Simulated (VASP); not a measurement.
# PdSeO in VASP: single point with r2SCANh

Aim: the single point of PdSeO with r2SCANh.

Everything below comes from runs of VASP 6.6.1. Logs are shortened: lines on timing, memory, paths and dates and some standing lists are left out, and cuts for length are marked.

**1. The cell of the first run**

The cell holds a slab with vacuum, 3 atoms: a = 3.379 Å, b = 3.379 Å, c = 29.353 Å, α = 90.00°, β = 90.00°, γ = 120.00°.

**2. Single point, r2SCANh**

Contents of POSCAR:

```
PdSeO
1.0
    3.3791011829      0.0000000000      0.0000000000
   -1.6895505914      2.9263874663      0.0000000000
    0.0000000000      0.0000000000     29.3526821848
Pd O Se
1 1 1
Direct
    0.0000000000      0.0000000000      0.3116441162
    0.3333333333      0.6666666667      0.3434221421
    0.6666666667      0.3333333333      0.2647815372
```

Contents of INCAR.step1:

```
ALGO = Normal
DIPOL = 0.5 0.5 0.307
EDIFF = 1E-5
ENCUT = 520
GGA = PE
IDIPOL = 3
ISIF = 2
ISMEAR = 0
LASPH = True
LCHARG = False
LDIPOL = True
LREAL = False
LWAVE = True
NBANDS = 18
NELM = 60
PREC = Accurate
SIGMA = 0.01
```

Contents of INCAR.step2:

```
AEXX = 0.1
ALGO = Normal
DIPOL = 0.5 0.5 0.307
EDIFF = 1E-7
ENCUT = 520
IDIPOL = 3
ISIF = 2
ISMEAR = 0
ISTART = 1
LASPH = True
LCHARG = False
LDIPOL = True
LHFCALC = True
LMIXTAU = True
LREAL = False
LWAVE = False
METAGGA = R2SCAN
NBANDS = 18
NELM = 60
PREC = Accurate
PRECFOCK = Normal
SIGMA = 0.01
```

Contents of KPOINTS:

```
k-points
0
Gamma
  6 6 1
```

Potentials or basis: VASP PAW PBE potentials, release 64 (Pd, O, Se).

Run with:

```sh
> cat potpaw_PBE.64/Pd/POTCAR potpaw_PBE.64/O/POTCAR potpaw_PBE.64/Se/POTCAR > POTCAR
> cp INCAR.step1 INCAR
> mpirun -np 1 vasp_std > vasp.out
> cp INCAR.step2 INCAR
> mpirun -np 1 vasp_std > vasp.out
```

OUTCAR:

```text
AEXX = 0.1
   EDIFF = 1E-7
   ENCUT = 520
   ISIF = 2
   ISMEAR = 0
   ISTART = 1
   LASPH = True
   LHFCALC = True
   LREAL = False
   METAGGA = R2SCAN
   NELM = 60
   PREC = Accurate
   PRECFOCK = Normal

 ion  position               nearest neighbor table
   1  0.000  0.000  0.312-   2 2.16   2 2.16   2 2.16   3 2.39   3 2.39   3 2.39
   2  0.333  0.667  0.343-   1 2.16   1 2.16   1 2.16
   3  0.667  0.333  0.265-   1 2.39   1 2.39   1 2.39

  LATTYP: Found a hexagonal cell.
 ALAT       =     3.3791011829
 C/A-ratio  =     8.6865354412

  Lattice vectors:

 A1 = (   3.3791011829,   0.0000000000,   0.0000000000)
 A2 = (  -1.6895505914,   2.9263874663,   0.0000000000)
 A3 = (   0.0000000000,   0.0000000000,  29.3526821848)

Analysis of symmetry for initial positions (statically):
=====================================================================
 Subroutine PRICEL returns:
 Original cell was already a primitive cell.

 Routine SETGRP: Setting up the symmetry group for a
 hexagonal supercell.

 Subroutine GETGRP returns: Found  6 space group operations
 (whereof  6 operations were pure point group operations)
 out of a pool of 24 trial point group operations.

The static configuration has the point symmetry C_3v.

Analysis of symmetry for dynamics (positions and initial velocities):
=====================================================================
 Subroutine PRICEL returns:
 Original cell was already a primitive cell.

 Routine SETGRP: Setting up the symmetry group for a
 hexagonal supercell.

 Subroutine GETGRP returns: Found  6 space group operations
 (whereof  6 operations were pure point group operations)
 out of a pool of 24 trial point group operations.

The dynamic configuration has the point symmetry C_3v.

 Subroutine INISYM returns: Found  6 space group operations
 (whereof  6 operations are pure point group operations),
 and found     1 'primitive' translations

----------------------------------------------------------------------------------------

                                     Primitive cell

  volume of cell :     290.2557

  direct lattice vectors                    reciprocal lattice vectors
     3.379101183  0.000000000  0.000000000     0.295936684  0.170859124  0.000000000
    -1.689550591  2.926387466  0.000000000     0.000000000  0.341718249  0.000000000
[... 82 lines left out ...]
   EMIN   =  10.00;   EMAX   =-10.00  energy-range for DOS
   EFERMI =   0.00;   METHOD = LEGACY
   ISMEAR =     0;   SIGMA  =   0.01  broadening in eV -4-tet -1-fermi 0-gaus
   EFERMI_NEDOS =   21; number of points for ismear=-14 and -15
   IALGO  =     38    algorithm
   IMIX   =      1    mixing-type and parameters
     AMIX     =   0.40;   BMIX     =  1.00
     AMIX_MAG =   1.60;   BMIX_MAG =  1.00
  volume/ion in A,a.u.               =      96.75       652.91
  Fermi-wavevector in a.u.,A,eV,Ry     =   0.692823  1.309245  6.530842  0.480003
  Thomas-Fermi vector in A             =   1.774863
   LORBIT       =      0    0 simple, 1 ext, 2 COOP (PROOUT), +10 PAW based schemes
   METAGGA = R2SCAN    functional components
   LHFCALC =     T    Hartree Fock is set to
   PRECFOCK=normal    Normal, Fast or Accurate (Low or Medium for compatibility)
   ENCUT4O =  -1.0   cutoff for four orbital integrals eV
   NKREDX  =     1    reduce k-point grid by
   NKREDY  =     1    reduce k-point grid by
   NKREDZ  =     1    reduce k-point grid by
   AEXX    =    0.1000 exact exchange contribution
   HFSCREEN=    0.0000 screening length (either q_TF or 0.3 A-1)
   HFSCREENC=   0.0000 screening length for correlation (either q_TF or 0.3 A-1)
   ENCUTFOCK=  -1.0 apply spherical cutoff to Coloumb kernel
   IVDW    =     0    specifies the selected vdW correction
   LEPSILON=     F    determine dielectric tensor
   LRPA    =     F    only Hartree local field effects (RPA)
 non-spin polarized calculation
 Gauss-broadening in eV      SIGMA  =   0.01
  energy-cutoff  :      520.00
  volume of cell :      290.26
 maximum number of plane-waves:      7844
 NGX is ok and might be reduce to    28
  NGX = 20; NGY = 20; NGZ =168

 number of electron      22.0000001 magnetization

 dipolmoment           0.000000      0.000000      0.151566 electrons x Angstroem

 Free energy of the ion-electron system (eV)
  ---------------------------------------------------
  ext. energy  EPLUGINS =         0.00000000
  ---------------------------------------------------
  free energy    TOTEN  =       -42.81486673 eV

  energy without entropy =      -42.81486673  energy(sigma->0) =      -42.81486673

 E-fermi :  -5.2951     XC(G=0):  -2.0469

 val. band max:       -5.3741564555   @ k =   0.1667   0.1667   0.0000
 cond. band min:      -4.2344992723   @ k =   0.3333   0.3333   0.0000
 fundamental gap:      1.1396571832
 Fermi energy:        -5.2951073028

 k-point     1 :       0.0000    0.0000    0.0000
  band No.  band energies     occupation
      1     -23.7621      2.00000
      2     -20.1759      2.00000
      3     -10.9828      2.00000
      4     -10.9828      2.00000
      5     -10.9441      2.00000
      6      -8.7190      2.00000
[... 124 lines left out ...]
      5     -10.0066      2.00000
      6      -9.4629      2.00000
[... 10 lines left out ...]
     17       6.0303      0.00000
     18       6.1077      0.00000

------------------------ aborting loop because EDIFF is reached ----------------------------------------

 vacuum level on the upper side and lower side of the slab       (xc-potential included)         1.361        -1.411

  FORCE on cell =-STRESS in cart. coord.  units (eV):
  Direction    XX          YY          ZZ          XY          YZ          ZX
  --------------------------------------------------------------------------------------
  -------------------------------------------------------------------------------------
  Total       -0.6101474     -0.6101474     -0.4312329     -0.0000000      0.0000000      0.0000000
  in kB       -3.3679415     -3.3679415     -2.3803544     -0.0000000      0.0000000      0.0000000
  external PRESSURE =      -3.0387458 kB  Pullay stress =       0.0000000 kB

 VOLUME and BASIS-vectors are now :
 -----------------------------------------------------------------------------
  energy-cutoff  :      520.00
  volume of cell :      290.26
      direct lattice vectors                 reciprocal lattice vectors
     3.379101183  0.000000000  0.000000000     0.295936684  0.170859124  0.000000000
    -1.689550591  2.926387466  0.000000000     0.000000000  0.341718249  0.000000000
     0.000000000  0.000000000 29.352682185     0.000000000  0.000000000  0.034068437

 POSITION                                       TOTAL-FORCE (eV/Angst)
 -----------------------------------------------------------------------------------
      0.00000      0.00000      9.14759         0.000000     -0.000000      0.042578
     -0.00000      1.95092     10.08036        -0.000000      0.000000     -0.194454
      1.68955      0.97546      7.77205         0.000000      0.000000      0.151876
 -----------------------------------------------------------------------------------
    total drift:                               -0.000000      0.000000      0.001814

  FREE ENERGIE OF THE ION-ELECTRON SYSTEM (eV)
  ---------------------------------------------------
  free  energy   TOTEN  =       -42.8148667326 eV

  energy  without entropy=      -42.8148667326  energy(sigma->0) =      -42.81486673

 vacuum level on the upper side and lower side of the slab         3.224         0.404
```

OUTCAR.step1:

```text
EDIFF = 1E-5
   ENCUT = 520
   GGA = PE
   ISIF = 2
   ISMEAR = 0
   LASPH = True
   LREAL = False
   NELM = 60
[... 356 lines left out ...]
     -0.00000      1.95092     10.08036        -0.000000      0.000000      0.228640
      1.68955      0.97546      7.77205        -0.000000      0.000000     -0.295013
 -----------------------------------------------------------------------------------
    total drift:                               -0.000000      0.000000      0.000224

  FREE ENERGIE OF THE ION-ELECTRON SYSTEM (eV)
  ---------------------------------------------------
  free  energy   TOTEN  =       -14.0374096696 eV

  energy  without entropy=      -14.0374096696  energy(sigma->0) =      -14.03740967

 vacuum level on the upper side and lower side of the slab         3.205         0.451
```

OSZICAR.step1:

```text
N       E                     dE             d eps       ncg     rms          rms(c)
DAV:   1     0.187832701049E+03    0.18783E+03   -0.74703E+03   252   0.879E+02
DAV:   2     0.916598783516E+01   -0.17867E+03   -0.16581E+03   344   0.185E+02
DAV:   3    -0.167778358000E+02   -0.25944E+02   -0.25661E+02   296   0.849E+01
[... 12 lines left out ...]
DAV:  16    -0.140372024545E+02   -0.14574E-03   -0.27191E-05   254   0.403E-02    0.704E-03
DAV:  17    -0.140373322237E+02   -0.12977E-03   -0.27293E-05   254   0.246E-02    0.599E-03
DAV:  18    -0.140373890916E+02   -0.56868E-04   -0.10269E-05   226   0.162E-02    0.284E-03
DAV:  19    -0.140374025780E+02   -0.13486E-04   -0.17928E-06   240   0.591E-03    0.175E-03
DAV:  20    -0.140374096696E+02   -0.70916E-05   -0.26385E-07   226   0.256E-03
   1 F= -.14037410E+02 E0= -.14037410E+02  d E =-.713303E-17
```

Run time: 67 min. Hardware: 1 thread of Intel Xeon Platinum 8259CL at 2.50GHz (Skylake/Cascade Lake), shared host; peak memory 0.54 GiB.

What came out:

```yaml
Free_energy: -42.8149 eV
Largest_force: 0.194 eV/Å
Band_gap_on_the_k_mesh: 1.14 eV (least direct gap 1.93 eV)
```

Forces on the atoms (eV/Å):
```
Pd   0.000  0.000  0.043
O    0.000  0.000 -0.194
Se   0.000  0.000  0.152
```

Caveat: the PAW data sets were made with another functional, which shifts forces and pressure a little.
